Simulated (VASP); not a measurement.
CuO:

```xyz
4
Lattice="2.9360 0.0000 0.0000 0.0398 2.9358 0.0000 0.0178 0.0176 5.2779" Properties=species:S:1:pos:R:3 pbc="T T T"
Cu    0.0199    1.4679    0.0000
Cu    1.4769    0.0088    2.6389
O     2.9448    0.0181    3.9578
O     0.0489    2.9352    1.3201
```

Base run:

| Property | Result |
| --- | --- |
| Program | VASP 6.6.1 |
| Functional | LDA |
| Potentials or basis | VASP PAW LDA potentials, release 64 (Cu, O) |
| Cutoff | 520 eV |
| k mesh | 9 × 9 × 5 |
| Occupations | fermi-dirac, width 0.05 eV |
| Spin | no spin polarisation |

Its results: band gap on the k mesh zero (bands 17 and 18 overlap by 0.90 eV); pressure -15.6 GPa; largest force 0.016 eV/Å.

The run is repeated on the same cell with these changes: functional from LDA to r2SCAN; potentials or basis from VASP PAW LDA potentials, release 64 (Cu, O) to VASP PAW PBE potentials, release 64 (Cu, O). What comes out?

Band gap on the k mesh zero (bands 17 and 18 overlap by 0.89 eV); pressure -8.6 GPa; largest force 0.014 eV/Å.

Caveats: semilocal functionals often make such compounds metallic where correlation or magnetic order opens a gap, which also shifts bond lengths; the stress differs along the axes, from -21 to -13 GPa (at least some runs); the stress differs along the axes, from -12 to -7 GPa (at least some runs); the PAW data sets were made with another functional, which shifts forces and pressure a little (at least some runs).

Wall time of the runs with 4 atoms in the input: LDA single point, 1.7 min on one MPI rank of Intel Xeon Platinum 8559C (Emerald Rapids); r2SCAN single point, 4.5 min on one MPI rank of Intel Xeon 6975P-C (Granite Rapids). Launch command: `mpirun -np 1 vasp_std > vasp.out`. Each time covers all that its run computed. The hosts were shared with other jobs, which can slow a run.
